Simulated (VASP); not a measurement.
## Fe: relaxation of shape and atoms at fixed volume with PBE

The system is Fe.

```xyz
2
Lattice="2.3833 0.0000 0.0000 -1.1916 2.0640 0.0000 0.0000 0.0000 3.7734" Properties=species:S:1:pos:R:3 pbc="T T T"
Fe    0.0000    1.3760    0.9434
Fe    1.1916    0.6880    2.8301
```

This isn't the form of Fe at room conditions, which is bcc.

```json
{
  "Program": "VASP 6.6.1",
  "Task": "relaxation of shape and atoms at fixed volume",
  "Functional": "PBE",
  "Potentials or basis": "VASP PAW PBE potentials, release 64 (Fe)",
  "Cutoff": "600 eV",
  "k mesh": "21 × 21 × 12",
  "Occupations": "gaussian, width 0.1 eV",
  "Spin": "no spin polarisation",
  "Dipole correction": "no",
  "Further INCAR settings": "ALGO = Normal; EDIFF = 1e-06; IBRION = 2; EDIFFG = -0.01; NSW = 50; ISIF = 4"
}
```

- Pressure after relaxing: 32.8 GPa
- Band gap on the k mesh: zero (bands 8 and 9 overlap by 2.15 eV)

Stress tensor (GPa, compression positive):
```
32.77  0.00  0.00
 0.00 32.77  0.00
 0.00  0.00 32.98
```

Final structure:
```yaml
crystal:
  lattice:
    - [2.38327, 0.00000, 0.00000]
    - [-1.19163, 2.06397, 0.00000]
    - [0.00000, 0.00000, 3.77342]
  atoms:
    - { symbol: Fe, position: [0.33333, 0.66667, 0.25000] }
    - { symbol: Fe, position: [0.66667, 0.33333, 0.75000] }
```

Levels at points of the mesh, in eV from the Fermi level:
```tsv
k point	band 5	band 6	band 7	band 8	band 9	band 10	band 11	band 12
(0.00, 0.00, 0.00)	-1.75	-1.36	-1.36	-0.96	-0.96	0.58	0.81	0.81
(0.00, 0.00, 0.50)	-2.02	-2.02	-2.02	-2.02	0.37	0.37	0.37	0.37
```

Run time: 64 s on 1 thread of Intel Xeon 8259CL, with other jobs on the host, peak memory 0.21 GiB.

Caveat: the relaxation stopped at its first step, so nothing moved; the run has no spin polarisation. Spin polarisation is off, so any magnetic state and its effect on volume and gap are missing.
